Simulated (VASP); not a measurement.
# Ti6Mo (Im-3) in VASP: single point with PBE

Aim: the single point of Ti6Mo with PBE.

Program: VASP 6.6.1. These are calculated values, not measurements. Logs are shortened: lines on timing, memory, paths and dates and some standing lists are left out, and cuts for length are marked.

## Step 1: The cell of the first run

Symmetry: Im-3, No. 204, cubic system. The conventional cell has a = 6.670 Å, b = 6.670 Å, c = 6.670 Å, α = 90.00°, β = 90.00°, γ = 90.00°. Within 2.8 Å of Ti (site symmetry mm2) lie 5 Ti at 2.13 to 2.51 Å. Mo (site symmetry m-3) has 24 Ti at 3.50 to 4.03 Å within 4.6 Å.

The cell was generated, and may not be a known phase.

## Step 2: Single point, PBE

Contents of INCAR:

```
SYSTEM = Ti6Mo
PREC     = Accurate       ! precision mode
ENCUT    = 500            ! plane-wave cutoff, eV
EDIFF    = 1E-6           ! SCF threshold, eV
ISMEAR   = 0              ! smearing method
SIGMA    = 0.2            ! smearing width, eV
LREAL    = .False.        ! projectors in reciprocal space
LASPH    = .True.         ! aspherical terms in the spheres
NELM     = 120            ! most SCF steps
ALGO     = Normal         ! electronic algorithm
ISIF     = 2              ! what is computed and relaxed
LWAVE    = .False.        ! write WAVECAR
LCHARG   = .False.        ! write CHGCAR
GGA      = PE             ! functional
NBANDS   = 52             ! bands
GGA_COMPAT= .False.
```

Contents of KPOINTS:

```
Automatic mesh
0
Gamma
  4 4 4
  0 0 0
```

Contents of POSCAR:

```
Ti6Mo
1.0
   -3.3348243677      3.3348243677      3.3348243677
    3.3348243677     -3.3348243677      3.3348243677
    3.3348243677      3.3348243677     -3.3348243677
Ti Mo
6 1
Direct
    0.5000000000      0.8400243215      0.3400243215
    0.5000000000      0.1599756785      0.6599756785
    0.3400243215      0.5000000000      0.8400243215
    0.6599756785      0.5000000000      0.1599756785
    0.8400243215      0.3400243215      0.5000000000
    0.1599756785      0.6599756785      0.5000000000
    0.0000000000      0.0000000000      0.0000000000
```

Potentials or basis: VASP PAW PBE potentials, release 64 (Ti_sv, Mo_sv).

On the command line:

```sh
cat potpaw_PBE.64/Ti_sv/POTCAR potpaw_PBE.64/Mo_sv/POTCAR > POTCAR
mpirun -np 1 vasp_std > vasp.out
```

OUTCAR:

```text
SYSTEM = Ti6Mo
   PREC = Accurate
   ENCUT = 500
   EDIFF = 1E-6
   ISMEAR = 0
   LREAL = .False.
   LASPH = .True.
   NELM = 120
   ISIF = 2
   GGA = PE

 ion  position               nearest neighbor table
   1  0.500  0.840  0.340-   2 2.13   4 2.51   5 2.51   6 2.51   3 2.51
   2  0.500  0.160  0.660-   1 2.13   3 2.51   4 2.51   5 2.51   6 2.51
   3  0.340  0.500  0.840-   4 2.13   6 2.51   1 2.51   2 2.51   5 2.51
   4  0.660  0.500  0.160-   3 2.13   5 2.51   1 2.51   6 2.51   2 2.51
   5  0.840  0.340  0.500-   6 2.13   4 2.51   2 2.51   3 2.51   1 2.51
   6  0.160  0.660  0.500-   5 2.13   3 2.51   1 2.51   2 2.51   4 2.51
   7  0.000  0.000  0.000-

  LATTYP: Found a body centered cubic cell.
 ALAT       =     6.6696487354

  Lattice vectors:

 A1 = (  -3.3348243677,   3.3348243677,   3.3348243677)
 A2 = (   3.3348243677,  -3.3348243677,   3.3348243677)
 A3 = (   3.3348243677,   3.3348243677,  -3.3348243677)

Analysis of symmetry for initial positions (statically):
=====================================================================
 Subroutine PRICEL returns:
 Original cell was already a primitive cell.

 Routine SETGRP: Setting up the symmetry group for a
 body centered cubic supercell.

 Subroutine GETGRP returns: Found 24 space group operations
 (whereof 24 operations were pure point group operations)
 out of a pool of 48 trial point group operations.

The static configuration has the point symmetry T_h .

Analysis of symmetry for dynamics (positions and initial velocities):
=====================================================================
 Subroutine PRICEL returns:
 Original cell was already a primitive cell.

 Routine SETGRP: Setting up the symmetry group for a
 body centered cubic supercell.

 Subroutine GETGRP returns: Found 24 space group operations
 (whereof 24 operations were pure point group operations)
 out of a pool of 48 trial point group operations.

The dynamic configuration has the point symmetry T_h .

 Subroutine INISYM returns: Found 24 space group operations
 (whereof 24 operations are pure point group operations),
 and found     1 'primitive' translations

[... 85 lines left out ...]
   ENCUT  =  500.0 eV  36.75 Ry    6.06 a.u.  10.53 10.53 10.53*2*pi/ulx,y,z
   NELM   =    120;   NELMIN=  2; NELMDL= -5     # of ELM steps
   EDIFF  = 0.1E-05   stopping-criterion for ELM
   LREAL  =      F    real-space projection
   EDIFFG = 0.1E-04   stopping-criterion for IOM
   NSW    =      0    number of steps for IOM
   IBRION =     -1    ionic relax: 0-MD 1-quasi-New 2-CG
   NFREE  =      0    steps in history (QN), initial steepest desc. (CG)
   ISIF   =      2    stress and relaxation
   ISYM   =      2    0-nonsym 1-usesym 2-fastsym
   POTIM  = 0.5000    time-step for ionic-motion
   TEBEG  =    0.0;   TEEND  =   0.0 temperature during run
   PSTRESS=    0.0 pullay stress
   NELECT =      86.0000    total number of electrons
   NUPDOWN=      -1.0000    fix difference up-down
   EMIN   =  10.00;   EMAX   =-10.00  energy-range for DOS
   EFERMI =   0.00;   METHOD = LEGACY
   ISMEAR =     0;   SIGMA  =   0.20  broadening in eV -4-tet -1-fermi 0-gaus
   EFERMI_NEDOS =   21; number of points for ismear=-14 and -15
   IALGO  =     38    algorithm
   IMIX   =      4    mixing-type and parameters
     AMIX     =   0.40;   BMIX     =  1.00
     AMIX_MAG =   1.60;   BMIX_MAG =  1.00
  volume/ion in A,a.u.               =      21.19       143.01
  Fermi-wavevector in a.u.,A,eV,Ry     =   1.365048  2.579567 25.352509  1.863357
  Thomas-Fermi vector in A             =   2.491311
   LORBIT       =      0    0 simple, 1 ext, 2 COOP (PROOUT), +10 PAW based schemes
   GGA     = PE    functional components
   LHFCALC =     F    Hartree Fock is set to
   AEXX    =    0.0000 exact exchange contribution
   IVDW    =     0    specifies the selected vdW correction
   LEPSILON=     F    determine dielectric tensor
   LRPA    =     F    only Hartree local field effects (RPA)
 non-spin polarized calculation
 Gauss-broadening in eV      SIGMA  =   0.20
  energy-cutoff  :      500.00
  volume of cell :      148.35
 maximum number of plane-waves:      3784
   NGX = 21   NGY = 21   NGZ = 21

 number of electron      86.0000012 magnetization

 Free energy of the ion-electron system (eV)
  ---------------------------------------------------
  ext. energy  EPLUGINS =         0.00000000
  ---------------------------------------------------
  free energy    TOTEN  =       -45.59035462 eV

  energy without entropy =      -45.34908027  energy(sigma->0) =      -45.46971745

 E-fermi :   6.1539     XC(G=0): -10.4612

 val. band max:        6.1267475309   @ k =   0.2500   0.2500   0.0000
 cond. band min:       6.2199012918   @ k =  -0.2500   0.2500   0.2500
 fundamental gap:      0.0931537609
 Fermi energy:         6.1539392437

 k-point     1 :       0.0000    0.0000    0.0000
  band No.  band energies     occupation
      1     -55.0203      2.00000
      2     -50.4994      2.00000
      3     -50.1953      2.00000
      4     -50.1953      2.00000
      5     -49.8309      2.00000
      6     -49.8309      2.00000
[... 429 lines left out ...]
     51       7.4341      0.00000
     52       7.4341      0.00000

------------------------ aborting loop because EDIFF is reached ----------------------------------------

  FORCE on cell =-STRESS in cart. coord.  units (eV):
  Direction    XX          YY          ZZ          XY          YZ          ZX
  --------------------------------------------------------------------------------------
  -------------------------------------------------------------------------------------
  Total        0.2440644      0.2440644      0.2440644     -0.0000000      0.0000000      0.0000000
  in kB        2.6359433      2.6359433      2.6359433     -0.0000000      0.0000000      0.0000000
  external PRESSURE =       2.6359433 kB  Pullay stress =       0.0000000 kB

 VOLUME and BASIS-vectors are now :
 -----------------------------------------------------------------------------
  energy-cutoff  :      500.00
  volume of cell :      148.35
      direct lattice vectors                 reciprocal lattice vectors
    -3.334824368  3.334824368  3.334824368     0.000000000  0.149932933  0.149932933
     3.334824368 -3.334824368  3.334824368     0.149932933  0.000000000  0.149932933
     3.334824368  3.334824368 -3.334824368     0.149932933  0.149932933  0.000000000

 POSITION                                       TOTAL-FORCE (eV/Angst)
 -----------------------------------------------------------------------------------
      2.26784      0.00000      3.33482        -0.073785     -0.000000      0.000000
      1.06698      3.33482      0.00000         0.073785      0.000000     -0.000000
      3.33482      2.26784      0.00000         0.000000     -0.073785     -0.000000
     -0.00000      1.06698      3.33482        -0.000000      0.073785      0.000000
      0.00000      3.33482      2.26784        -0.000000      0.000000     -0.073785
      3.33482     -0.00000      1.06698         0.000000     -0.000000      0.073785
      0.00000      0.00000      0.00000         0.000000      0.000000     -0.000000
 -----------------------------------------------------------------------------------
    total drift:                                0.000000      0.000000      0.000000

  FREE ENERGIE OF THE ION-ELECTRON SYSTEM (eV)
  ---------------------------------------------------
  free  energy   TOTEN  =       -45.5903546228 eV

  energy  without entropy=      -45.3490802677  energy(sigma->0) =      -45.46971745
```

stdout:

```text
POSCAR found type information on POSCAR TiMo
 POSCAR found :  2 types and       7 ions
 scaLAPACK will be used
 LDA part: xc-table for (Slater+PW92), standard interpolation
 POSCAR, INCAR and KPOINTS ok, starting setup
 FFT: planning ... GRIDC
 FFT: planning ... GRID_SOFT
 FFT: planning ... GRID
 WAVECAR not read
 entering main loop
```

Wall time 98 s (1 thread of Intel Xeon 8481C, shared host); peak memory 0.27 GiB.

What came out:

- Free energy: -45.5904 eV
- Pressure: 0.3 GPa
- Largest force: 0.074 eV/Å
- Band gap on the k mesh: zero (bands 43 and 44 overlap by 0.65 eV)

Forces on the atoms (eV/Å):
```
Ti  -0.074  0.000  0.000
Ti   0.074  0.000  0.000
Ti   0.000 -0.074  0.000
Ti   0.000  0.074  0.000
Ti   0.000  0.000 -0.074
Ti   0.000  0.000  0.074
Mo   0.000  0.000  0.000
```

Levels at points of the mesh, in eV from the Fermi level:
```csv
k point,band 40,band 41,band 42,band 43,band 44,band 45,band 46,band 47
"(0.00, 0.00, 0.00)",-0.80,-0.80,-0.72,-0.72,0.87,0.87,0.87,1.12
"(0.50, 0.00, 0.00)",-0.61,-0.58,-0.17,-0.05,0.12,0.48,0.61,0.63
"(0.50, 0.50, 0.50)",-0.57,-0.53,-0.53,-0.45,-0.41,-0.41,-0.41,-0.40
```

The gap in the log of VASP goes by the Fermi energy; the results here count the filled bands.